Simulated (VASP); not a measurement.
# AlIn2As2P (P4mm) in VASP: further runs

Runs on AlIn2As2P. Level: PBE. Tasks: single point, relaxation of cell and atoms.

All numbers are computed with VASP 6.6.1; they aren't measurements. Logs are shortened: lines on timing, memory, paths and dates and some standing lists are left out, and cuts for length are marked.

### Step 1. The cell of the first run

The structure is tetragonal, space group P4mm (No. 99). The conventional cell has a = 4.555 Å, b = 4.555 Å, c = 9.136 Å, α = 90.00°, β = 90.00°, γ = 90.00°. Within 3.2 Å of Al (site symmetry 4mm) lie 1 P at 2.40 Å and 1 In at 2.98 Å. Within 4.0 Å of In (site symmetry 4mm) lie 4 As at 3.02 Å and 4 In at 3.32 Å. Within 3.9 Å of In (site symmetry 4mm) lie 1 Al at 2.98 Å and 4 In at 3.32 Å and 4 As at 3.59 Å and 1 P at 3.75 Å. Within 3.2 Å of P (site symmetry 4mm) lie 1 Al at 2.40 Å and 4 As at 2.48 Å. Within 3.3 Å of As (site symmetry 2mm) lie 2 P at 2.48 Å and 2 In at 3.02 Å and 4 As at 3.22 Å.

The cell was generated, and may not be a known phase.

### Step 2. Single point, PBE

Input file INCAR:

```
SYSTEM = AlIn2As2P
PREC = Accurate
ENCUT = 520
EDIFF = 1E-7
ISMEAR = 0
SIGMA = 0.1
LREAL = .FALSE.
LASPH = .TRUE.
NELM = 60
ALGO = Normal
ISIF = 2
LWAVE = .FALSE.
LCHARG = .FALSE.
GGA = PE
NBANDS = 31
```

Input file KPOINTS:

```
Automatic mesh
0
G
  8 8 4
  0 0 0
```

Input file POSCAR:

```
AlIn2As2P
1.0
    4.5545938795      0.0000000000      0.0000000000
    0.0000000000      4.5545938795      0.0000000000
    0.0000000000      0.0000000000      9.1360610205
Al In P As
1 2 1 2
Direct
    0.0000000000      0.0000000000      0.7831546846
    0.5000000000      0.5000000000      0.1958632635
    0.0000000000      0.0000000000      0.1096054730
    0.0000000000      0.0000000000      0.5202083023
    0.5000000000      0.0000000000      0.4134296884
    0.0000000000      0.5000000000      0.4134296884
```

Potentials or basis: VASP PAW PBE potentials, release 64 (Al, In_d, P, As).

On the command line:

```sh
$ cat potpaw_PBE.64/Al/POTCAR potpaw_PBE.64/In_d/POTCAR potpaw_PBE.64/P/POTCAR potpaw_PBE.64/As/POTCAR > POTCAR
$ mpirun -np 1 vasp_std > vasp.out
```

OUTCAR:

```text
SYSTEM = AlIn2As2P
   PREC = Accurate
   ENCUT = 520
   EDIFF = 1E-7
   ISMEAR = 0
   LREAL = .FALSE.
   LASPH = .TRUE.
   NELM = 60
   ISIF = 2
   GGA = PE

 ion  position               nearest neighbor table
   1  0.000  0.000  0.783-   4 2.40   3 2.98
   2  0.500  0.500  0.196-   5 3.02   6 3.02   5 3.02   6 3.02   3 3.32   3 3.32   3 3.32   3 3.32

   3  0.000  0.000  0.110-   1 2.98   2 3.32   2 3.32   2 3.32   2 3.32
   4  0.000  0.000  0.520-   1 2.40   5 2.48   6 2.48   6 2.48   5 2.48
   5  0.500  0.000  0.413-   4 2.48   4 2.48   2 3.02   2 3.02
   6  0.000  0.500  0.413-   4 2.48   4 2.48   2 3.02   2 3.02

  LATTYP: Found a simple tetragonal cell.
 ALAT       =     4.5545938795
 C/A-ratio  =     2.0059002542

  Lattice vectors:

 A1 = (   4.5545938795,   0.0000000000,   0.0000000000)
 A2 = (   0.0000000000,   4.5545938795,   0.0000000000)
 A3 = (   0.0000000000,   0.0000000000,   9.1360610205)

Analysis of symmetry for initial positions (statically):
=====================================================================
 Subroutine PRICEL returns:
 Original cell was already a primitive cell.

 Routine SETGRP: Setting up the symmetry group for a
 simple tetragonal supercell.

 Subroutine GETGRP returns: Found  8 space group operations
 (whereof  8 operations were pure point group operations)
 out of a pool of 16 trial point group operations.

The static configuration has the point symmetry C_4v.

Analysis of symmetry for dynamics (positions and initial velocities):
=====================================================================
 Subroutine PRICEL returns:
 Original cell was already a primitive cell.

 Routine SETGRP: Setting up the symmetry group for a
 simple tetragonal supercell.

 Subroutine GETGRP returns: Found  8 space group operations
 (whereof  8 operations were pure point group operations)
 out of a pool of 16 trial point group operations.

The dynamic configuration has the point symmetry C_4v.

 Subroutine INISYM returns: Found  8 space group operations
 (whereof  8 operations are pure point group operations),
 and found     1 'primitive' translations

----------------------------------------------------------------------------------------

                                     Primitive cell

  volume of cell :     189.5214

  direct lattice vectors                    reciprocal lattice vectors
     4.554593879  0.000000000  0.000000000     0.219558544  0.000000000  0.000000000
     0.000000000  4.554593879  0.000000000     0.000000000  0.219558544  0.000000000
     0.000000000  0.000000000  9.136061020     0.000000000  0.000000000  0.109456362

  length of vectors
     4.554593879  4.554593879  9.136061020     0.219558544  0.219558544  0.109456362

  position of ions in fractional coordinates (direct lattice)
     0.000000000  0.000000000  0.783154685
     0.500000000  0.500000000  0.195863264
     0.000000000  0.000000000  0.109605473
     0.000000000  0.000000000  0.520208302
     0.500000000  0.000000000  0.413429688
     0.000000000  0.500000000  0.413429688

  ion indices of the primitive-cell ions
   primitive index   ion index
                 1           1
                 2           2
                 3           3
                 4           4
                 5           5
                 6           6

----------------------------------------------------------------------------------------

 KPOINTS: Automatic mesh

Automatic generation of k-mesh.
 Grid dimensions read from file:
 generate k-points for:    8    8    4

 Generating k-lattice:

  Cartesian coordinates                     Fractional coordinates (reciprocal lattice)
     0.027444818  0.000000000  0.000000000     0.125000000  0.000000000  0.000000000
     0.000000000  0.027444818  0.000000000     0.000000000  0.125000000  0.000000000
     0.000000000  0.000000000  0.027364090     0.000000000  0.000000000  0.250000000

  Length of vectors
     0.027444818  0.027444818  0.027364090

  Shift w.r.t. Gamma in fractional coordinates (k-lattice)
     0.000000000  0.000000000  0.000000000

 Subroutine IBZKPT returns following result:
 ===========================================

 Found     45 irreducible k-points:

 Following reciprocal coordinates:
            Coordinates               Weight
  0.000000  0.000000  0.000000      1.000000
  0.125000  0.000000  0.000000      4.000000
  0.250000  0.000000  0.000000      4.000000
  0.375000  0.000000  0.000000      4.000000
  0.500000  0.000000  0.000000      2.000000
  0.125000  0.125000  0.000000      4.000000
[... 16 lines left out ...]
  0.375000  0.125000  0.250000     16.000000
  0.500000  0.125000  0.250000      8.000000
 [... further k-points ...]
   k-points           NKPTS =     45   k-points in BZ     NKDIM =     45   number of bands    NBANDS=     31
   number of dos      NEDOS =    301   number of ions     NIONS =      6
   total plane-waves  NPLWV =  90720
   dimension x,y,z NGX =    36 NGY =   36 NGZ =   70
   dimension x,y,z NGXF=    72 NGYF=   72 NGZF=  140
   ions per type =               1   2   1   2
   NGX,Y,Z   is equivalent  to a cutoff of  13.14, 13.14, 12.74 a.u.
   NGXF,Y,Z  is equivalent  to a cutoff of  26.28, 26.28, 25.48 a.u.
 SYSTEM =  AlIn2As2P
   PREC   = accura    normal or accurate (medium, high low for compatibility)
   ISTART =      0    job   : 0-new  1-cont  2-samecut
   ICHARG =      2    charge: 1-file 2-atom 10-const
   ISPIN  =      1    spin polarized calculation?
   LNONCOLLINEAR =      F non collinear calculations
   LSORBIT =      F    spin-orbit coupling
   LASPH  =      T    aspherical Exc in radial PAW
   ENCUT  =  520.0 eV  38.22 Ry    6.18 a.u.   8.47  8.47 16.99*2*pi/ulx,y,z
   NELM   =     60;   NELMIN=  2; NELMDL= -5     # of ELM steps
   EDIFF  = 0.1E-06   stopping-criterion for ELM
   LREAL  =      F    real-space projection
   EDIFFG = 0.1E-05   stopping-criterion for IOM
   NSW    =      0    number of steps for IOM
   IBRION =     -1    ionic relax: 0-MD 1-quasi-New 2-CG
   NFREE  =      0    steps in history (QN), initial steepest desc. (CG)
   ISIF   =      2    stress and relaxation
   ISYM   =      2    0-nonsym 1-usesym 2-fastsym
   POTIM  = 0.5000    time-step for ionic-motion
   TEBEG  =    0.0;   TEEND  =   0.0 temperature during run
   PSTRESS=    0.0 pullay stress
   NELECT =      44.0000    total number of electrons
   NUPDOWN=      -1.0000    fix difference up-down
   EMIN   =  10.00;   EMAX   =-10.00  energy-range for DOS
   EFERMI =   0.00;   METHOD = LEGACY
   ISMEAR =     0;   SIGMA  =   0.10  broadening in eV -4-tet -1-fermi 0-gaus
   EFERMI_NEDOS =   21; number of points for ismear=-14 and -15
   IALGO  =     38    algorithm
   IMIX   =      4    mixing-type and parameters
     AMIX     =   0.40;   BMIX     =  1.00
     AMIX_MAG =   1.60;   BMIX_MAG =  1.00
  volume/ion in A,a.u.               =      31.59       213.16
  Fermi-wavevector in a.u.,A,eV,Ry     =   1.006174  1.901393 13.774341  1.012385
  Thomas-Fermi vector in A             =   2.138899
   LORBIT       =      0    0 simple, 1 ext, 2 COOP (PROOUT), +10 PAW based schemes
   GGA     = PE    functional components
   LHFCALC =     F    Hartree Fock is set to
   AEXX    =    0.0000 exact exchange contribution
   IVDW    =     0    specifies the selected vdW correction
   LEPSILON=     F    determine dielectric tensor
   LRPA    =     F    only Hartree local field effects (RPA)
 non-spin polarized calculation
 Gauss-broadening in eV      SIGMA  =   0.10
  energy-cutoff  :      520.00
  volume of cell :      189.52
 maximum number of plane-waves:      5130
 NGX is ok and might be reduce to    36

 number of electron      44.0000010 magnetization

 Free energy of the ion-electron system (eV)
  ---------------------------------------------------
  ext. energy  EPLUGINS =         0.00000000
  ---------------------------------------------------
  free energy    TOTEN  =       -20.79037282 eV

  energy without entropy =      -20.77927798  energy(sigma->0) =      -20.78482540

 E-fermi :   3.5779     XC(G=0):  -8.2266

 val. band max:        3.5694046674   @ k =   0.3750   0.2500   0.2500
 cond. band min:       3.5987375125   @ k =   0.5000   0.1250   0.5000
 fundamental gap:      0.0293328450
 Fermi energy:         3.5779391688

 k-point     1 :       0.0000    0.0000    0.0000
  band No.  band energies     occupation
      1     -11.1059      2.00000
      2     -11.0393      2.00000
      3     -11.0200      2.00000
      4     -10.9708      2.00000
      5     -10.9708      2.00000
      6     -10.7651      2.00000
[... 23 lines left out ...]
     30       8.1342      0.00000
     31       8.1344      0.00000

 k-point     2 :       0.1250    0.0000    0.0000
  band No.  band energies     occupation
      1     -11.0985      2.00000
      2     -11.0306      2.00000
      3     -11.0214      2.00000
      4     -10.9742      2.00000
      5     -10.9698      2.00000
      6     -10.7755      2.00000
[... 23 lines left out ...]
     30       7.8989      0.00000
     31       8.0965      0.00000

 k-point     3 :       0.2500    0.0000    0.0000
  band No.  band energies     occupation
      1     -11.0771      2.00000
      2     -11.0251      2.00000
      3     -11.0093      2.00000
      4     -10.9810      2.00000
      5     -10.9708      2.00000
      6     -10.7876      2.00000
[... 23 lines left out ...]
     30       7.9424      0.00000
     31       8.2923      0.00000

 k-point     4 :       0.3750    0.0000    0.0000
  band No.  band energies     occupation
      1     -11.0452      2.00000
      2     -11.0280      2.00000
      3     -11.0006      2.00000
      4     -10.9828      2.00000
      5     -10.9732      2.00000
      6     -10.7915      2.00000
[... 635 lines left out ...]
     30       7.4688      0.00000
     31       7.7646      0.00000

 k-point    23 :       0.3750    0.1250    0.2500
  band No.  band energies     occupation
      1     -11.0445      2.00000
      2     -11.0241      2.00000
      3     -11.0018      2.00000
      4     -10.9821      2.00000
      5     -10.9690      2.00000
      6     -10.7949      2.00000
[... 23 lines left out ...]
     30       7.6268      0.00000
     31       7.8823      0.00000

 k-point    24 :       0.5000    0.1250    0.2500
  band No.  band energies     occupation
      1     -11.0334      2.00000
      2     -11.0228      2.00000
      3     -10.9960      2.00000
      4     -10.9924      2.00000
      5     -10.9605      2.00000
      6     -10.7988      2.00000
[... 23 lines left out ...]
     30       7.5490      0.00000
     31       7.6828      0.00000

 [... further k-points ...]

------------------------ aborting loop because EDIFF is reached ----------------------------------------

  FORCE on cell =-STRESS in cart. coord.  units (eV):
  Direction    XX          YY          ZZ          XY          YZ          ZX
  --------------------------------------------------------------------------------------
  -------------------------------------------------------------------------------------
  Total        0.0126099      0.0126099      0.0272705      0.0000000      0.0000000      0.0000000
  in kB        0.1066013      0.1066013      0.2305395      0.0000000      0.0000000      0.0000000
  external PRESSURE =       0.1479141 kB  Pullay stress =       0.0000000 kB

 VOLUME and BASIS-vectors are now :
 -----------------------------------------------------------------------------
  energy-cutoff  :      520.00
  volume of cell :      189.52
      direct lattice vectors                 reciprocal lattice vectors
     4.554593879  0.000000000  0.000000000     0.219558544  0.000000000  0.000000000
     0.000000000  4.554593879  0.000000000     0.000000000  0.219558544  0.000000000
     0.000000000  0.000000000  9.136061020     0.000000000  0.000000000  0.109456362

 POSITION                                       TOTAL-FORCE (eV/Angst)
 -----------------------------------------------------------------------------------
      0.00000      0.00000      7.15495        -0.000000      0.000000      0.004066
      2.27730      2.27730      1.78942        -0.000000     -0.000000     -0.009504
      0.00000      0.00000      1.00136        -0.000000      0.000000     -0.005257
      0.00000      0.00000      4.75265         0.000000      0.000000      0.012841
      2.27730      0.00000      3.77712        -0.000000      0.000000     -0.001073
      0.00000      2.27730      3.77712        -0.000000      0.000000     -0.001073
 -----------------------------------------------------------------------------------
    total drift:                                0.000000      0.000000     -0.000355

  FREE ENERGIE OF THE ION-ELECTRON SYSTEM (eV)
  ---------------------------------------------------
  free  energy   TOTEN  =       -20.7903728239 eV

  energy  without entropy=      -20.7792779802  energy(sigma->0) =      -20.78482540
```

It took 5.2 min on 1 thread of Intel Xeon 6975P-C (Granite Rapids), shared host; peak memory 0.45 GiB.

What came out:

```
Free energy            : -20.7904 eV
Pressure               : 0.0 GPa
Largest force          : 0.013 eV/Å
Band gap on the k mesh : zero (bands 22 and 23 overlap by 0.47 eV)
```

Forces in eV/Å, atoms in the order of the input:
```
Al   0.000  0.000  0.004
In   0.000  0.000 -0.010
In   0.000  0.000 -0.005
P    0.000  0.000  0.013
As   0.000  0.000 -0.001
As   0.000  0.000 -0.001
```

Caveat: semilocal functionals underestimate gaps, and a narrow one can read as zero; spin-orbit coupling is left out, which moves the levels of the heavy elements.

### Step 3. Relaxation of cell and atoms, PBE

This run uses another cell than the first one, of 22.19 Å³/atom.

Input file INCAR:

```
PREC = Accurate
ENCUT = 600
EDIFF = 1E-6
ISMEAR = 0
SIGMA = 0.1
LREAL = False
LASPH = True
NELM = 60
ALGO = Normal
ISIF = 3
LWAVE = False
LCHARG = False
GGA = PE
IBRION = 2
NSW = 90
EDIFFG = -0.04
```

Input file KPOINTS:

```
Automatic mesh
0
Gamma
  4 4 4
```

Input file POSCAR:

```
AlIn2As2P
1.0
    4.2281843600      0.0000000000      0.0000000000
    0.0000000000      4.2281843600      0.0000000000
    0.0000000000      0.0000000000      7.4488087400
Al In P As
1 2 1 2
Direct
    0.0000000000      0.0000000000      0.8513649400
    0.5000000000      0.5000000000      0.2165075500
    0.0000000000      0.0000000000      0.1842954900
    0.0000000000      0.0000000000      0.4642988600
    0.5000000000      0.0000000000      0.3596121300
    0.0000000000      0.5000000000      0.3596121300
```

Potentials or basis: VASP PAW PBE potentials, release 64 (Al, In_d, P, As).

On the command line:

```sh
$ cat potpaw_PBE.64/Al/POTCAR potpaw_PBE.64/In_d/POTCAR potpaw_PBE.64/P/POTCAR potpaw_PBE.64/As/POTCAR > POTCAR
$ mpirun -np 1 vasp_std > vasp.out
```

It took 31 min on 1 thread of Intel Xeon 6975P-C (Granite Rapids), shared host; peak memory 0.33 GiB.

The run converged. Its results:

| Quantity | Value |
| --- | --- |
| Free energy | -20.9173 eV |
| Relaxed volume | 32.93 Å³/atom |
| Relaxed cell | a = 4.696 Å, b = 4.696 Å, c = 8.959 Å, α = 90.00°, β = 90.00°, γ = 90.00° |
| Space group after relaxing (to 0.1 Å) | P4mm (No. 99) |
| Energy gained by relaxing | 1789.3 meV/atom |
| Ionic steps | 25 |
| Pressure after relaxing | 0.1 GPa |
| Largest force after relaxing | 0.039 eV/Å |
| Band gap on the k mesh | zero (bands 22 and 23 overlap by 0.63 eV) |

Forces on the atoms (eV/Å):
```
Al   0.000  0.000 -0.037
In   0.000  0.000  0.019
In   0.000  0.000  0.039
P    0.000  0.000  0.024
As   0.000  0.000 -0.022
As   0.000  0.000 -0.022
```

Step by step:
```tsv
step	energy change (eV)	largest force (eV/Å)	pressure (GPa)	volume (Å³)
1	0.0000	13.4085	51.19	133.17
2	-5.4401	3.1427	-4.78	321.81
3	-9.6273	2.7696	-0.99	203.04
4	-9.6604	2.7527	-0.51	200.04
5	-9.6910	2.7126	0.68	193.48
6	-10.1342	1.0617	-0.65	198.73
7	-10.2265	0.7272	-1.08	201.50
8	-10.2704	0.6137	-1.59	207.03
9	-10.4129	0.6211	-0.28	196.99
10	-10.4475	0.8539	1.02	189.17
11	-10.5517	0.6221	0.62	189.29
12	-10.5813	0.4485	0.39	189.38
13	-10.5821	0.4690	0.40	189.37
14	-10.6104	0.3594	-0.25	192.80
15	-10.6137	0.3861	-0.53	194.44
16	-10.6372	0.3077	-0.17	192.26
17	-10.6507	0.3601	0.50	188.71
18	-10.6652	0.3180	0.42	189.45
19	-10.6811	0.3867	0.26	191.66
20	-10.7011	0.4087	-0.05	194.28
21	-10.7153	0.4256	-0.57	199.17
22	-10.7290	0.2129	-0.27	198.46
23	-10.7325	0.0774	-0.03	197.92
24	-10.7347	0.0551	0.01	197.77
25	-10.7358	0.0385	0.07	197.56
```

Final structure:
```cif
data_structure
_symmetry_space_group_name_H-M 'P 1'
_symmetry_Int_Tables_number 1
_cell_length_a 4.6960
_cell_length_b 4.6960
_cell_length_c 8.9588
_cell_angle_alpha 90.000
_cell_angle_beta 90.000
_cell_angle_gamma 90.000
_cell_volume 197.56
loop_
_atom_site_label
_atom_site_type_symbol
_atom_site_fract_x
_atom_site_fract_y
_atom_site_fract_z
_atom_site_occupancy
Al1 Al 0.00000 0.00000 0.76370 1
In1 In 0.50000 0.50000 0.22011 1
In2 In 0.00000 0.00000 0.11458 1
P1 P 0.00000 0.00000 0.49876 1
As1 As 0.50000 0.00000 0.41927 1
As2 As 0.00000 0.50000 0.41927 1
```

Levels at points of the mesh, in eV from the Fermi level:
| k point | band 19 | band 20 | band 21 | band 22 | band 23 | band 24 | band 25 | band 26 |
| --- | --- | --- | --- | --- | --- | --- | --- | --- |
| (0.00, 0.00, 0.00) | -1.40 | -0.77 | -0.77 | -0.52 | 0.21 | 1.39 | 1.39 | 1.67 |
| (0.50, 0.00, 0.00) | -1.98 | -1.51 | -1.43 | -1.04 | 0.80 | 1.67 | 1.81 | 1.97 |
| (0.50, 0.50, 0.00) | -1.86 | -0.86 | -0.63 | -0.63 | 0.60 | 1.15 | 1.68 | 1.68 |
| (0.00, 0.00, 0.50) | -1.35 | -0.81 | -0.81 | -0.53 | 0.36 | 1.12 | 1.12 | 2.40 |
| (0.50, 0.00, 0.50) | -2.31 | -1.98 | -1.25 | -0.24 | 0.17 | 1.36 | 1.99 | 2.04 |
| (0.50, 0.50, 0.50) | -2.30 | -1.89 | 0.05 | 0.05 | 0.60 | 0.64 | 0.64 | 2.30 |

Caveat: the k points lie up to 0.33 Å⁻¹ apart in the final cell, too coarse for converged energies and pressures of a metal; the volume moved by over 15 % at a fixed basis, so the end points are rough; semilocal functionals underestimate gaps, and a narrow one can read as zero; spin-orbit coupling is left out, which moves the levels of the heavy elements.

(Part 1 of 2 ends here.)

The gap in the log of VASP goes by the Fermi energy; the results here count the filled bands.